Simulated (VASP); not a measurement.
# ZnC2 (I4/mmm) in VASP: notebook, part 2 of 2

VASP 6.6.1.

## Step 5: Single point, PBEsol

This run uses another cell than the first one, of 13.47 Å³/atom.

Contents of INCAR:

```
SYSTEM = ZnC2
  PREC = Accurate
  ENCUT = 600
  EDIFF = 1E-6
  ISMEAR = 0
  SIGMA = 0.01
  LREAL = .FALSE.
  LASPH = .TRUE.
  NELM = 120
  ALGO = Normal
  ISIF = 2
  LWAVE = .FALSE.
  LCHARG = .TRUE.
  GGA = PS
  LELF = .TRUE.
  LVHAR = .TRUE.
  NBANDS = 17
  GGA_COMPAT = .FALSE.
```

Contents of KPOINTS:

```
Automatic mesh
0
G
  8 8 8
  0 0 0
```

Contents of POSCAR:

```
ZnC2
1.0
   -2.0045896462      2.0045896462      2.5135633658
    2.0045896462     -2.0045896462      2.5135633658
    2.0045896462      2.0045896462     -2.5135633658
Zn C
1 2
Direct
    0.0000000000      0.0000000000      0.0000000000
    0.6236181914      0.6236181914      0.0000000000
    0.3763818086      0.3763818086      0.0000000000
```

Potentials or basis: VASP PAW PBE potentials, release 64 (Zn, C).

Command:

```
$ cat potpaw_PBE.64/Zn/POTCAR potpaw_PBE.64/C/POTCAR > POTCAR
$ mpirun -np 1 vasp_std > vasp.out
```

OUTCAR:

```text
SYSTEM = ZnC2
   PREC = Accurate
   ENCUT = 600
   EDIFF = 1E-6
   ISMEAR = 0
   LREAL = .FALSE.
   LASPH = .TRUE.
   NELM = 120
   ISIF = 2
   GGA = PS

 ion  position               nearest neighbor table
   1  0.000  0.000  0.000-   2 1.89   3 1.89
   2  0.624  0.624  0.000-   3 1.24   1 1.89
   3  0.376  0.376  0.000-   2 1.24   1 1.89

  LATTYP: Found a body centered tetragonal cell.
 ALAT       =     4.0091792924
 C/A-ratio  =     1.2539041946

  Lattice vectors:

 A1 = (  -2.0045896462,   2.0045896462,   2.5135633658)
 A2 = (   2.0045896462,  -2.0045896462,   2.5135633658)
 A3 = (   2.0045896462,   2.0045896462,  -2.5135633658)

Analysis of symmetry for initial positions (statically):
=====================================================================
 Subroutine PRICEL returns:
 Original cell was already a primitive cell.

 Routine SETGRP: Setting up the symmetry group for a
 body centered tetragonal supercell.

 Subroutine GETGRP returns: Found 16 space group operations
 (whereof 16 operations were pure point group operations)
 out of a pool of 16 trial point group operations.

The static configuration has the point symmetry D_4h.

Analysis of symmetry for dynamics (positions and initial velocities):
=====================================================================
 Subroutine PRICEL returns:
 Original cell was already a primitive cell.

 Routine SETGRP: Setting up the symmetry group for a
 body centered tetragonal supercell.

 Subroutine GETGRP returns: Found 16 space group operations
 (whereof 16 operations were pure point group operations)
 out of a pool of 16 trial point group operations.

The dynamic configuration has the point symmetry D_4h.

 Subroutine INISYM returns: Found 16 space group operations
 (whereof 16 operations are pure point group operations),
 and found     1 'primitive' translations

[... 113 lines left out ...]
   IALGO  =     38    algorithm
   IMIX   =      4    mixing-type and parameters
     AMIX     =   0.40;   BMIX     =  1.00
     AMIX_MAG =   1.60;   BMIX_MAG =  1.00
  volume/ion in A,a.u.               =      13.47        90.88
  Fermi-wavevector in a.u.,A,eV,Ry     =   1.295044  2.447279 22.818865  1.677139
  Thomas-Fermi vector in A             =   2.426589
   LORBIT       =      0    0 simple, 1 ext, 2 COOP (PROOUT), +10 PAW based schemes
   GGA     = PS    functional components
   LHFCALC =     F    Hartree Fock is set to
   AEXX    =    0.0000 exact exchange contribution
   IVDW    =     0    specifies the selected vdW correction
   LEPSILON=     F    determine dielectric tensor
   LRPA    =     F    only Hartree local field effects (RPA)
 non-spin polarized calculation
 Gauss-broadening in eV      SIGMA  =   0.01
  energy-cutoff  :      600.00
  volume of cell :       40.40
 maximum number of plane-waves:      1372
   NGX = 15   NGY = 15   NGZ = 15

 number of electron      20.0000014 magnetization

 Free energy of the ion-electron system (eV)
  ---------------------------------------------------
  ext. energy  EPLUGINS =         0.00000000
  ---------------------------------------------------
  free energy    TOTEN  =       -17.87679752 eV

  energy without entropy =      -17.87679752  energy(sigma->0) =      -17.87679752

 E-fermi :   0.4177     XC(G=0): -10.1410

 val. band max:        0.2954952704   @ k =  -0.2500   0.2500   0.2500
 cond. band min:       3.7507226365   @ k =   0.5000   0.0000   0.0000
 fundamental gap:      3.4552273662
 Fermi energy:         0.4176951368

 k-point     1 :       0.0000    0.0000    0.0000
  band No.  band energies     occupation
      1     -12.9704      2.00000
      2      -6.3347      2.00000
      3      -5.2581      2.00000
      4      -5.2581      2.00000
      5      -5.1075      2.00000
      6      -5.0827      2.00000
[... 457 lines left out ...]
      4      -5.3637      2.00000
      5      -5.0467      2.00000
      6      -5.0276      2.00000
[... 9 lines left out ...]
     16      14.1743      0.00000
     17      16.1261      0.00000

 [... further k-points ...]

------------------------ aborting loop because EDIFF is reached ----------------------------------------

  FORCE on cell =-STRESS in cart. coord.  units (eV):
  Direction    XX          YY          ZZ          XY          YZ          ZX
  --------------------------------------------------------------------------------------
  -------------------------------------------------------------------------------------
  Total       -0.0236887     -0.0236887      0.2632046      0.0000000      0.0000000      0.0000000
  in kB       -0.9393993     -0.9393993     10.4376615      0.0000000      0.0000000      0.0000000
  external PRESSURE =       2.8529543 kB  Pullay stress =       0.0000000 kB

 VOLUME and BASIS-vectors are now :
 -----------------------------------------------------------------------------
  energy-cutoff  :      600.00
  volume of cell :       40.40
      direct lattice vectors                 reciprocal lattice vectors
    -2.004589646  2.004589646  2.513563366     0.000000000  0.249427608  0.198920786
     2.004589646 -2.004589646  2.513563366     0.249427608  0.000000000  0.198920786
     2.004589646  2.004589646 -2.513563366     0.249427608  0.249427608  0.000000000

 POSITION                                       TOTAL-FORCE (eV/Angst)
 -----------------------------------------------------------------------------------
      0.00000      0.00000      0.00000        -0.000000     -0.000000      0.000000
      0.00000      0.00000      3.13501        -0.000000     -0.000000      0.080271
      0.00000      0.00000      1.89212         0.000000      0.000000     -0.080271
 -----------------------------------------------------------------------------------
    total drift:                               -0.000000     -0.000000      0.000000

  FREE ENERGIE OF THE ION-ELECTRON SYSTEM (eV)
  ---------------------------------------------------
  free  energy   TOTEN  =       -17.8767975186 eV

  energy  without entropy=      -17.8767975186  energy(sigma->0) =      -17.87679752
```

OSZICAR:

```text
N       E                     dE             d eps       ncg     rms          rms(c)
DAV:   1     0.108009398164E+03    0.10801E+03   -0.10996E+04  2006   0.157E+03
DAV:   2    -0.120155870547E+02   -0.12002E+03   -0.11363E+03  2310   0.298E+02
DAV:   3    -0.209347595103E+02   -0.89192E+01   -0.88409E+01  2284   0.811E+01
DAV:   4    -0.210633082762E+02   -0.12855E+00   -0.12843E+00  2444   0.999E+00
DAV:   5    -0.210645661168E+02   -0.12578E-02   -0.12577E-02  2436   0.970E-01    0.104E+01
DAV:   6    -0.180219780343E+02    0.30426E+01   -0.49136E+00  2650   0.696E+01    0.634E+00
DAV:   7    -0.178918769810E+02    0.13010E+00   -0.34537E+00  2135   0.165E+01    0.245E+00
DAV:   8    -0.178815909231E+02    0.10286E-01   -0.71765E-02  2335   0.347E+00    0.144E+00
DAV:   9    -0.178771388687E+02    0.44521E-02   -0.15221E-02  2236   0.117E+00    0.146E-01
DAV:  10    -0.178767431284E+02    0.39574E-03   -0.28232E-03  2644   0.614E-01    0.705E-02
DAV:  11    -0.178767976093E+02   -0.54481E-04   -0.24630E-04  2205   0.121E-01    0.190E-02
DAV:  12    -0.178767971712E+02    0.43808E-06   -0.35409E-05  2391   0.536E-02    0.388E-03
DAV:  13    -0.178767975186E+02   -0.34742E-06   -0.27188E-06  2217   0.130E-02
   1 F= -.17876798E+02 E0= -.17876798E+02  d E =-.619237E-69
```

stdout:

```text
POSCAR found type information on POSCAR ZnC
 POSCAR found :  2 types and       3 ions
 scaLAPACK will be used
 -----------------------------------------------------------------------------
|                                                                             |
|                                                                             |
|     You enforced a specific xc type in the INCAR file but a different       |
|     I HOPE YOU KNOW WHAT YOU ARE DOING!                                     |
|                                                                             |
 -----------------------------------------------------------------------------

 LDA part: xc-table for (Slater+PW92), standard interpolation
 POSCAR, INCAR and KPOINTS ok, starting setup
 FFT: planning ... GRIDC
 FFT: planning ... GRID_SOFT
 FFT: planning ... GRID
 WAVECAR not read
 entering main loop
```

It took 32 s on 1 thread of Intel Xeon 8481C, shared host; peak memory 0.2 GiB.

What came out:

```yaml
Free_energy: -17.8768 eV
Pressure: 0.3 GPa
Largest_force: 0.080 eV/Å
Band_gap_on_the_k_mesh: 3.46 eV (least direct gap 3.90 eV)
```

Forces on the atoms (eV/Å):
```
Zn   0.000  0.000  0.000
C    0.000  0.000  0.080
C    0.000  0.000 -0.080
```

Stress tensor (GPa, compression positive):
```
-0.09  0.00  0.00
 0.00 -0.09  0.00
 0.00  0.00  1.04
```

Levels at points of the mesh, in eV from the valence-band top:
| k point | band 8 | band 9 | band 10 | band 11 | band 12 | band 13 |
| --- | --- | --- | --- | --- | --- | --- |
| (0.00, 0.00, 0.00) | -3.40 | -0.50 | -0.50 | 5.00 | 5.00 | 8.02 |
| (0.50, 0.00, 0.00) | -2.51 | -0.82 | -0.44 | 3.46 | 4.23 | 6.88 |
| (0.50, 0.50, 0.00) | -3.91 | -2.76 | -0.81 | 3.63 | 7.81 | 7.95 |
| (0.50, 0.50, 0.50) | -2.56 | -2.56 | -2.01 | 5.38 | 7.18 | 7.86 |

Caveat: the PAW data sets were made with another functional, which shifts forces and pressure a little. A k mesh can miss the band edges.

## Step 6: Single point, PBEsol

This run uses another cell than the first one, of 13.31 Å³/atom.

Contents of INCAR:

```
SYSTEM = ZnC2
PREC = Accurate ; ENCUT = 600
EDIFF = 1E-6 ; ISMEAR = 0
SIGMA = 0.1 ; LREAL = .FALSE.
LASPH = .TRUE. ; NELM = 120
ALGO = Normal ; ISIF = 2
LWAVE = .FALSE. ; LCHARG = .FALSE.
GGA = PS ; NBANDS = 17
GGA_COMPAT = .FALSE.
```

KPOINTS is that of step 5.

Contents of POSCAR:

```
ZnC2
1.0
   -1.9919286839      1.9919286839      2.5150894744
    1.9919286839     -1.9919286839      2.5150894744
    1.9919286839      1.9919286839     -2.5150894744
Zn C
1 2
Direct
    0.0000000000      0.0000000000      0.0000000000
    0.6235616066      0.6235616066      0.0000000000
    0.3764383934      0.3764383934      0.0000000000
```

Potentials or basis: VASP PAW PBE potentials, release 64 (Zn, C).

Command:

```
$ cat potpaw_PBE.64/Zn/POTCAR potpaw_PBE.64/C/POTCAR > POTCAR
$ mpirun -np 1 vasp_std > vasp.out
```

OUTCAR:

```text
SYSTEM = ZnC2
   PREC = Accurate
   ENCUT = 600
   EDIFF = 1E-6
   ISMEAR = 0
   LREAL = .FALSE.
   LASPH = .TRUE.
   NELM = 120
   ISIF = 2
   GGA = PS

 ion  position               nearest neighbor table
   1  0.000  0.000  0.000-   2 1.89   3 1.89
   2  0.624  0.624  0.000-   3 1.24   1 1.89
   3  0.376  0.376  0.000-   2 1.24   1 1.89

  LATTYP: Found a body centered tetragonal cell.
 ALAT       =     3.9838573678
 C/A-ratio  =     1.2626403218

  Lattice vectors:

 A1 = (  -1.9919286839,   1.9919286839,   2.5150894744)
 A2 = (   1.9919286839,  -1.9919286839,   2.5150894744)
 A3 = (   1.9919286839,   1.9919286839,  -2.5150894744)

Analysis of symmetry for initial positions (statically):
=====================================================================
 Subroutine PRICEL returns:
 Original cell was already a primitive cell.

 Routine SETGRP: Setting up the symmetry group for a
 body centered tetragonal supercell.

 Subroutine GETGRP returns: Found 16 space group operations
 (whereof 16 operations were pure point group operations)
 out of a pool of 16 trial point group operations.

The static configuration has the point symmetry D_4h.

Analysis of symmetry for dynamics (positions and initial velocities):
=====================================================================
 Subroutine PRICEL returns:
 Original cell was already a primitive cell.

 Routine SETGRP: Setting up the symmetry group for a
 body centered tetragonal supercell.

 Subroutine GETGRP returns: Found 16 space group operations
 (whereof 16 operations were pure point group operations)
 out of a pool of 16 trial point group operations.

The dynamic configuration has the point symmetry D_4h.

 Subroutine INISYM returns: Found 16 space group operations
 (whereof 16 operations are pure point group operations),
 and found     1 'primitive' translations

[... 113 lines left out ...]
   IALGO  =     38    algorithm
   IMIX   =      4    mixing-type and parameters
     AMIX     =   0.40;   BMIX     =  1.00
     AMIX_MAG =   1.60;   BMIX_MAG =  1.00
  volume/ion in A,a.u.               =      13.31        89.79
  Fermi-wavevector in a.u.,A,eV,Ry     =   1.300263  2.457141 23.003146  1.690684
  Thomas-Fermi vector in A             =   2.431473
   LORBIT       =      0    0 simple, 1 ext, 2 COOP (PROOUT), +10 PAW based schemes
   GGA     = PS    functional components
   LHFCALC =     F    Hartree Fock is set to
   AEXX    =    0.0000 exact exchange contribution
   IVDW    =     0    specifies the selected vdW correction
   LEPSILON=     F    determine dielectric tensor
   LRPA    =     F    only Hartree local field effects (RPA)
 non-spin polarized calculation
 Gauss-broadening in eV      SIGMA  =   0.10
  energy-cutoff  :      600.00
  volume of cell :       39.92
 maximum number of plane-waves:      1356
   NGX = 15   NGY = 15   NGZ = 15

 number of electron      20.0000014 magnetization

 Free energy of the ion-electron system (eV)
  ---------------------------------------------------
  ext. energy  EPLUGINS =         0.00000000
  ---------------------------------------------------
  free energy    TOTEN  =       -17.87630719 eV

  energy without entropy =      -17.87630719  energy(sigma->0) =      -17.87630719

 E-fermi :   0.8882     XC(G=0): -10.2067

 val. band max:        0.4226440815   @ k =  -0.2500   0.2500   0.2500
 cond. band min:       3.8592619168   @ k =   0.5000  -0.0000   0.0000
 fundamental gap:      3.4366178353
 Fermi energy:         0.8882395680

 k-point     1 :       0.0000    0.0000    0.0000
  band No.  band energies     occupation
      1     -12.9336      2.00000
      2      -6.2507      2.00000
      3      -5.1694      2.00000
      4      -5.1694      2.00000
      5      -5.0166      2.00000
      6      -4.9934      2.00000
[... 457 lines left out ...]
      4      -5.2791      2.00000
      5      -4.9540      2.00000
      6      -4.9342      2.00000
[... 9 lines left out ...]
     16      14.3362      0.00000
     17      16.3182      0.00000

 [... further k-points ...]

------------------------ aborting loop because EDIFF is reached ----------------------------------------

  FORCE on cell =-STRESS in cart. coord.  units (eV):
  Direction    XX          YY          ZZ          XY          YZ          ZX
  --------------------------------------------------------------------------------------
  -------------------------------------------------------------------------------------
  Total        0.0550471      0.0550471      0.3089107      0.0000000      0.0000000      0.0000000
  in kB        2.2094482      2.2094482     12.3988829      0.0000000      0.0000000      0.0000000
  external PRESSURE =       5.6059264 kB  Pullay stress =       0.0000000 kB

 VOLUME and BASIS-vectors are now :
 -----------------------------------------------------------------------------
  energy-cutoff  :      600.00
  volume of cell :       39.92
      direct lattice vectors                 reciprocal lattice vectors
    -1.991928684  1.991928684  2.515089474     0.000000000  0.251013003  0.198800084
     1.991928684 -1.991928684  2.515089474     0.251013003  0.000000000  0.198800084
     1.991928684  1.991928684 -2.515089474     0.251013003  0.251013003  0.000000000

 POSITION                                       TOTAL-FORCE (eV/Angst)
 -----------------------------------------------------------------------------------
      0.00000      0.00000      0.00000        -0.000000     -0.000000     -0.000000
      0.00000      0.00000      3.13663         0.000000      0.000000      0.087362
      0.00000      0.00000      1.89355        -0.000000     -0.000000     -0.087362
 -----------------------------------------------------------------------------------
    total drift:                               -0.000000     -0.000000      0.000000

  FREE ENERGIE OF THE ION-ELECTRON SYSTEM (eV)
  ---------------------------------------------------
  free  energy   TOTEN  =       -17.8763071910 eV

  energy  without entropy=      -17.8763071910  energy(sigma->0) =      -17.87630719
```

stdout:

```text
POSCAR found type information on POSCAR ZnC
 POSCAR found :  2 types and       3 ions
 scaLAPACK will be used
 -----------------------------------------------------------------------------
|                                                                             |
|                                                                             |
|     You enforced a specific xc type in the INCAR file but a different       |
|     I HOPE YOU KNOW WHAT YOU ARE DOING!                                     |
|                                                                             |
 -----------------------------------------------------------------------------

 LDA part: xc-table for (Slater+PW92), standard interpolation
 POSCAR, INCAR and KPOINTS ok, starting setup
 FFT: planning ... GRIDC
 FFT: planning ... GRID_SOFT
 FFT: planning ... GRID
 WAVECAR not read
 entering main loop
```

Run time: 39 s. Hardware: 1 thread of Intel Xeon 8481C, shared host; peak memory 0.2 GiB.

What came out:

| Item | Value |
| --- | --- |
| Free energy | -17.8763 eV |
| Pressure | 0.6 GPa |
| Largest force | 0.087 eV/Å |
| Band gap on the k mesh | 3.44 eV (least direct gap 3.91 eV) |

Forces in eV/Å, atoms in the order of the input:
```
Zn   0.000  0.000  0.000
C    0.000  0.000  0.087
C    0.000  0.000 -0.087
```

Stress tensor (GPa, compression positive):
```
0.22 0.00 0.00
0.00 0.22 0.00
0.00 0.00 1.24
```

Levels at points of the mesh, in eV from the valence-band top:
```tsv
k point	band 7	band 8	band 9	band 10	band 11	band 12	band 13	band 14
(0.00, 0.00, 0.00)	-3.78	-3.41	-0.54	-0.54	4.94	4.94	8.03	9.35
(0.50, 0.00, 0.00)	-4.42	-2.57	-0.86	-0.47	3.44	4.21	6.87	8.89
(0.50, 0.50, 0.00)	-4.65	-4.02	-2.80	-0.89	3.54	7.77	7.98	8.18
(0.50, 0.50, 0.50)	-5.36	-2.63	-2.63	-2.02	5.31	7.15	7.83	7.83
```

Caveat: the PAW data sets were made with another functional, which shifts forces and pressure a little. A k mesh can miss the band edges.

## Step 7: Overview

```tsv
cell	smearing	gap on the mesh (eV)	pressure (GPa)	largest force (eV/Å)
a = 3.445 Å, angles 122.8, 122.8, 85.3°, 3 atoms, atomic positions A	gaussian 0.01 eV	0.72	32.7	0.12
a = 3.646 Å, angles 118.6, 118.6, 92.4°, 3 atoms, atomic positions B	gaussian 0.01 eV	2.52	6.4	0.09
a = 3.701 Å, angles 117.6, 117.6, 94.2°, 3 atoms, atomic positions C	gaussian 0.01 eV	2.97	3.3	0.09
a = 3.789 Å, angles 116.1, 116.1, 96.9°, 3 atoms, atomic positions D	gaussian 0.01 eV	3.46	0.3	0.08
a = 3.776 Å, angles 116.3, 116.3, 96.5°, 3 atoms, atomic positions D	gaussian 0.1 eV	3.44	0.6	0.09
```

Alike in all rows: task single point; level PBEsol; potentials or basis VASP PAW PBE potentials, release 64 (Zn, C); no spin polarisation; k mesh 8 × 8 × 8; cutoff (eV) 600.

Caveats: the PAW data sets were made with another functional, which shifts forces and pressure a little; the cell stands under pressure (at least some runs).

Total energies depend on the potentials used, so only differences within one code and one set of settings carry meaning.
